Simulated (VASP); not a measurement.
# AlGa3N2 (P4/mmm) in VASP: relaxation of cell and atoms with PBE

Aim: the relaxation of cell and atoms of AlGa3N2 with PBE.

Program: VASP 6.6.1. These are calculated values, not measurements. Logs are shortened: lines on timing, memory, paths and dates and some standing lists are left out, and cuts for length are marked.

## 1. The cell of the first run

It takes space group P4/mmm (No. 123, tetragonal). The conventional cell has a = 3.801 Å, b = 3.801 Å, c = 6.454 Å, α = 90.00°, β = 90.00°, γ = 90.00°. Al (site symmetry 4/mmm) has 2 Ga at 1.70 Å within 2.3 Å. Ga (site symmetry 4/mmm) has 4 N at 1.90 Å within 2.5 Å. Within 2.3 Å of Ga (site symmetry 4mm) lie 1 Al at 1.70 Å. Within 2.5 Å of N (site symmetry mmm) lie 6 Ga at 1.90 to 2.44 Å.

The cell was generated, and may not be a known phase.

## 2. Relaxation of cell and atoms, PBE

Contents of INCAR:

```
PREC = Accurate
ENCUT = 600
EDIFF = 1E-7
ISMEAR = 0
SIGMA = 0.15
LREAL = F
LASPH = T
NELM = 120
ALGO = Normal
ISIF = 3
LWAVE = F
LCHARG = F
GGA = PE
IBRION = 2
NSW = 36
EDIFFG = -0.08
GGA_COMPAT = F
NELMIN = 4
```

Contents of KPOINTS:

```
regular mesh
0
Gamma
  3 3 2
```

Contents of POSCAR:

```
AlGa3N2
1.0
    3.8006599000      0.0000000000      0.0000000000
    0.0000000000      3.8006599000      0.0000000000
    0.0000000000      0.0000000000      6.4535603400
Al Ga N
1 3 2
Direct
    0.0000000000      0.0000000000      0.5000000000
    0.5000000000      0.5000000000      0.0000000000
    0.0000000000      0.0000000000      0.2361486700
    0.0000000000      0.0000000000      0.7638513300
    0.0000000000      0.5000000000      0.0000000000
    0.5000000000      0.0000000000      0.0000000000
```

Potentials or basis: VASP PAW PBE potentials, release 64 (Al, Ga_d, N).

Launch:

```bash
> cat potpaw_PBE.64/Al/POTCAR potpaw_PBE.64/Ga_d/POTCAR potpaw_PBE.64/N/POTCAR > POTCAR
> mpirun -np 1 vasp_std > vasp.out
```

OUTCAR:

```text
PREC = Accurate
   ENCUT = 600
   EDIFF = 1E-7
   ISMEAR = 0
   LREAL = F
   LASPH = T
   NELM = 120
   ISIF = 3
   GGA = PE
   IBRION = 2
   NSW = 36
   EDIFFG = -0.08
   NELMIN = 4

 ion  position               nearest neighbor table
   1  0.000  0.000  0.500-   3 1.70   4 1.70
   2  0.500  0.500  0.000-   5 1.90   6 1.90   6 1.90   5 1.90
   3  0.000  0.000  0.236-   1 1.70
   4  0.000  0.000  0.764-   1 1.70
   5  0.000  0.500  0.000-   2 1.90   2 1.90
   6  0.500  0.000  0.000-   2 1.90   2 1.90

  LATTYP: Found a simple tetragonal cell.
 ALAT       =     3.8006599000
 C/A-ratio  =     1.6980104797

  Lattice vectors:

 A1 = (   3.8006599000,   0.0000000000,   0.0000000000)
 A2 = (   0.0000000000,   3.8006599000,   0.0000000000)
 A3 = (   0.0000000000,   0.0000000000,   6.4535603400)

Analysis of symmetry for initial positions (statically):
=====================================================================
 Subroutine PRICEL returns:
 Original cell was already a primitive cell.

 Routine SETGRP: Setting up the symmetry group for a
 simple tetragonal supercell.

 Subroutine GETGRP returns: Found 16 space group operations
 (whereof 16 operations were pure point group operations)
 out of a pool of 16 trial point group operations.

The static configuration has the point symmetry D_4h.

Analysis of symmetry for dynamics (positions and initial velocities):
=====================================================================
 Subroutine PRICEL returns:
 Original cell was already a primitive cell.

 Routine SETGRP: Setting up the symmetry group for a
 simple tetragonal supercell.

 Subroutine GETGRP returns: Found 16 space group operations
 (whereof 16 operations were pure point group operations)
 out of a pool of 16 trial point group operations.

The dynamic configuration has the point symmetry D_4h.

 Subroutine INISYM returns: Found 16 space group operations
 (whereof 16 operations are pure point group operations),
 and found     1 'primitive' translations

----------------------------------------------------------------------------------------

                                     Primitive cell

  volume of cell :      93.2218

  direct lattice vectors                    reciprocal lattice vectors
     3.800659900  0.000000000  0.000000000     0.263112203  0.000000000  0.000000000
     0.000000000  3.800659900  0.000000000     0.000000000  0.263112203  0.000000000
     0.000000000  0.000000000  6.453560340     0.000000000  0.000000000  0.154953227

  length of vectors
     3.800659900  3.800659900  6.453560340     0.263112203  0.263112203  0.154953227

  position of ions in fractional coordinates (direct lattice)
     0.000000000  0.000000000  0.500000000
     0.500000000  0.500000000  0.000000000
     0.000000000  0.000000000  0.236148670
     0.000000000  0.000000000  0.763851330
     0.000000000  0.500000000  0.000000000
     0.500000000  0.000000000  0.000000000

  ion indices of the primitive-cell ions
   primitive index   ion index
                 1           1
                 2           2
                 3           3
                 4           4
                 5           5
                 6           6

----------------------------------------------------------------------------------------

 KPOINTS: regular mesh

Automatic generation of k-mesh.
 Grid dimensions read from file:
 generate k-points for:    3    3    2

 Generating k-lattice:

  Cartesian coordinates                     Fractional coordinates (reciprocal lattice)
     0.087704068  0.000000000  0.000000000     0.333333333  0.000000000  0.000000000
     0.000000000  0.087704068  0.000000000     0.000000000  0.333333333  0.000000000
     0.000000000  0.000000000  0.077476613     0.000000000  0.000000000  0.500000000

  Length of vectors
     0.087704068  0.087704068  0.077476613

  Shift w.r.t. Gamma in fractional coordinates (k-lattice)
     0.000000000  0.000000000  0.000000000

 Subroutine IBZKPT returns following result:
 ===========================================

 Found      6 irreducible k-points:

 Following reciprocal coordinates:
            Coordinates               Weight
  0.000000  0.000000  0.000000      1.000000
  0.333333  0.000000  0.000000      4.000000
  0.333333  0.333333  0.000000      4.000000
  0.000000  0.000000  0.500000      1.000000
  0.333333  0.000000  0.500000      4.000000
  0.333333  0.333333  0.500000      4.000000
   k-points           NKPTS =      6   k-points in BZ     NKDIM =      6   number of bands    NBANDS=     31
   number of dos      NEDOS =    301   number of ions     NIONS =      6
   total plane-waves  NPLWV =  48600
   dimension x,y,z NGX =    30 NGY =   30 NGZ =   54
   dimension x,y,z NGXF=    60 NGYF=   60 NGZF=  108
   ions per type =               1   3   2
   NGX,Y,Z   is equivalent  to a cutoff of  13.12, 13.12, 13.91 a.u.
   NGXF,Y,Z  is equivalent  to a cutoff of  26.24, 26.24, 27.82 a.u.
 SYSTEM =  unknown system
   PREC   = accura    normal or accurate (medium, high low for compatibility)
   ISTART =      0    job   : 0-new  1-cont  2-samecut
   ICHARG =      2    charge: 1-file 2-atom 10-const
   ISPIN  =      1    spin polarized calculation?
   LNONCOLLINEAR =      F non collinear calculations
   LSORBIT =      F    spin-orbit coupling
   LASPH  =      T    aspherical Exc in radial PAW
   ENCUT  =  600.0 eV  44.10 Ry    6.64 a.u.   7.59  7.59 12.89*2*pi/ulx,y,z
   NELM   =    120;   NELMIN=  4; NELMDL= -5     # of ELM steps
   EDIFF  = 0.1E-06   stopping-criterion for ELM
   LREAL  =      F    real-space projection
   EDIFFG = -.8E-01   stopping-criterion for IOM
   NSW    =     36    number of steps for IOM
   IBRION =      2    ionic relax: 0-MD 1-quasi-New 2-CG
   NFREE  =      1    steps in history (QN), initial steepest desc. (CG)
   ISIF   =      3    stress and relaxation
   ISYM   =      2    0-nonsym 1-usesym 2-fastsym
   POTIM  = 0.5000    time-step for ionic-motion
   TEBEG  =    0.0;   TEEND  =   0.0 temperature during run
   PSTRESS=    0.0 pullay stress
   NELECT =      52.0000    total number of electrons
   NUPDOWN=      -1.0000    fix difference up-down
   EMIN   =  10.00;   EMAX   =-10.00  energy-range for DOS
   EFERMI =   0.00;   METHOD = LEGACY
   ISMEAR =     0;   SIGMA  =   0.15  broadening in eV -4-tet -1-fermi 0-gaus
   EFERMI_NEDOS =   21; number of points for ismear=-14 and -15
   IALGO  =     38    algorithm
   IMIX   =      4    mixing-type and parameters
     AMIX     =   0.40;   BMIX     =  1.00
     AMIX_MAG =   1.60;   BMIX_MAG =  1.00
  volume/ion in A,a.u.               =      15.54       104.85
  Fermi-wavevector in a.u.,A,eV,Ry     =   1.347628  2.546648 24.709571  1.816102
  Thomas-Fermi vector in A             =   2.475363
   LORBIT       =      0    0 simple, 1 ext, 2 COOP (PROOUT), +10 PAW based schemes
   GGA     = PE    functional components
   LHFCALC =     F    Hartree Fock is set to
   AEXX    =    0.0000 exact exchange contribution
   IVDW    =     0    specifies the selected vdW correction
   LEPSILON=     F    determine dielectric tensor
   LRPA    =     F    only Hartree local field effects (RPA)
 conjugate gradient relaxation of ions
 non-spin polarized calculation
 Gauss-broadening in eV      SIGMA  =   0.15
  energy-cutoff  :      600.00
  volume of cell :       93.22
 maximum number of plane-waves:      3138
 NGX is ok and might be reduce to    30

--------------------------------------- Ionic step        1  -------------------------------------------

 number of electron      52.0000041 magnetization

 Free energy of the ion-electron system (eV)
  ---------------------------------------------------
  ext. energy  EPLUGINS =         0.00000000
  ---------------------------------------------------
  free energy    TOTEN  =       -15.12604877 eV

  energy without entropy =      -15.10129751  energy(sigma->0) =      -15.11367314

 E-fermi :   5.1586     XC(G=0): -10.3127

 val. band max:        4.9952136240   @ k =   0.3333   0.3333   0.5000
 cond. band min:       5.2191862745   @ k =   0.3333   0.3333   0.0000
 fundamental gap:      0.2239726506
 Fermi energy:         5.1585633783

 k-point     1 :       0.0000    0.0000    0.0000
  band No.  band energies     occupation
      1     -11.9829      2.00000
      2     -11.5730      2.00000
      3     -11.3888      2.00000
      4     -11.2437      2.00000
      5     -11.2437      2.00000
      6     -11.1977      2.00000
[... 306 lines left out ...]
  FREE ENERGIE OF THE ION-ELECTRON SYSTEM (eV)
  ---------------------------------------------------
  free  energy   TOTEN  =       -23.6746631273 eV

  energy  without entropy=      -23.6568882339  energy(sigma->0) =      -23.66577568

 E-fermi :   4.7910     XC(G=0):  -9.8103

 val. band max:        4.6597403316   @ k =   0.3333   0.3333   0.0000
 cond. band min:       4.9054599777   @ k =   0.0000   0.0000   0.0000
 fundamental gap:      0.2457196461
 Fermi energy:         4.7909779733

 k-point     1 :       0.0000    0.0000    0.0000
  band No.  band energies     occupation
      1     -13.7560      2.00000
      2     -12.4006      2.00000
      3     -11.1848      2.00000
      4     -11.0106      2.00000
      5     -11.0106      2.00000
      6     -10.8761      2.00000
[... 193 lines left out ...]
     30       6.9710      0.00000
     31       7.6345      0.00000

[... ionic steps 4 to 9 ...]

--------------------------------------- Ionic step       10  -------------------------------------------

 number of electron      51.9999972 magnetization

------------------------ aborting loop because EDIFF is reached ----------------------------------------

  FORCE on cell =-STRESS in cart. coord.  units (eV):
  Direction    XX          YY          ZZ          XY          YZ          ZX
  --------------------------------------------------------------------------------------
  -------------------------------------------------------------------------------------
  Total       -0.1069066     -0.1069066      0.3879241      0.0000000      0.0000000      0.0000000
  in kB       -1.4999341     -1.4999341      5.4427029      0.0000000      0.0000000      0.0000000
  external PRESSURE =       0.8142782 kB  Pullay stress =       0.0000000 kB
[... 65 lines left out ...]
  energy  without entropy=      -25.5442409389  energy(sigma->0) =      -25.55395560

--------------------------------------- Ionic step       12  -------------------------------------------

 number of electron      51.9999971 magnetization

 Free energy of the ion-electron system (eV)
  ---------------------------------------------------
  ext. energy  EPLUGINS =         0.00000000
  ---------------------------------------------------
  free energy    TOTEN  =       -25.56389483 eV

  energy without entropy =      -25.54469052  energy(sigma->0) =      -25.55429267

 E-fermi :   3.7818     XC(G=0):  -9.3502

 val. band max:        3.7089184855   @ k =   0.3333   0.3333   0.0000
 cond. band min:       4.0023683489   @ k =   0.3333   0.3333   0.0000
 fundamental gap:      0.2934498634
 Fermi energy:         3.7818136304

 k-point     1 :       0.0000    0.0000    0.0000
  band No.  band energies     occupation
      1     -13.4552      2.00000
      2     -12.5281      2.00000
      3     -11.6861      2.00000
      4     -11.5738      2.00000
      5     -11.5738      2.00000
      6     -11.4923      2.00000
[... 226 lines left out ...]
  FREE ENERGIE OF THE ION-ELECTRON SYSTEM (eV)
  ---------------------------------------------------
  free  energy   TOTEN  =       -25.5638948317 eV

  energy  without entropy=      -25.5446905176  energy(sigma->0) =      -25.55429267

 reached required accuracy - stopping structural energy minimisation
```

Wall time 7.7 min (1 thread of Intel Xeon 8481C, shared host); peak memory 0.22 GiB.

What came out:

```yaml
Free_energy: -25.5639 eV
Relaxed_volume: 19.15 Å³/atom
Relaxed_cell: a = 3.926 Å, b = 3.926 Å, c = 7.455 Å, α = 90.00°, β = 90.00°, γ = 90.00°
Space_group_after_relaxing_to_0.1_Å: P4/mmm (No. 123)
Pressure_after_relaxing: -0.2 GPa
Largest_force_after_relaxing: 0.060 eV/Å
Band_gap_on_the_k_mesh: zero (bands 26 and 27 overlap by 0.08 eV)
```

Forces in eV/Å, atoms in the order of the input:
```
Al   0.000  0.000  0.000
Ga   0.000  0.000  0.000
Ga   0.000  0.000 -0.060
Ga   0.000  0.000  0.060
N    0.000  0.000  0.000
N    0.000  0.000  0.000
```

Stress tensor (GPa, compression positive):
```
-0.12  0.00  0.00
 0.00 -0.12  0.00
 0.00  0.00 -0.31
```

Final structure:
```cif
data_structure
_symmetry_space_group_name_H-M 'P 1'
_symmetry_Int_Tables_number 1
_cell_length_a 3.9263
_cell_length_b 3.9263
_cell_length_c 7.4551
_cell_angle_alpha 90.000
_cell_angle_beta 90.000
_cell_angle_gamma 90.000
_cell_volume 114.93
loop_
_atom_site_label
_atom_site_type_symbol
_atom_site_fract_x
_atom_site_fract_y
_atom_site_fract_z
_atom_site_occupancy
Al1 Al 0.00000 0.00000 0.50000 1
Ga1 Ga 0.50000 0.50000 0.00000 1
Ga2 Ga 0.00000 0.00000 0.17022 1
Ga3 Ga 0.00000 0.00000 0.82978 1
N1 N 0.00000 0.50000 0.00000 1
N2 N 0.50000 0.00000 0.00000 1
```

Caveat: the k points lie up to 0.53 Å⁻¹ apart in the final cell; the volume moved by over 15 % at a fixed basis, so the end points are rough; semilocal functionals underestimate gaps, and a narrow one can read as zero; the relaxation stopped at a loose force limit of 0.08 eV/Å, so its end isn't a converged minimum.

The gap in the log of VASP goes by the Fermi energy; the results here count the filled bands.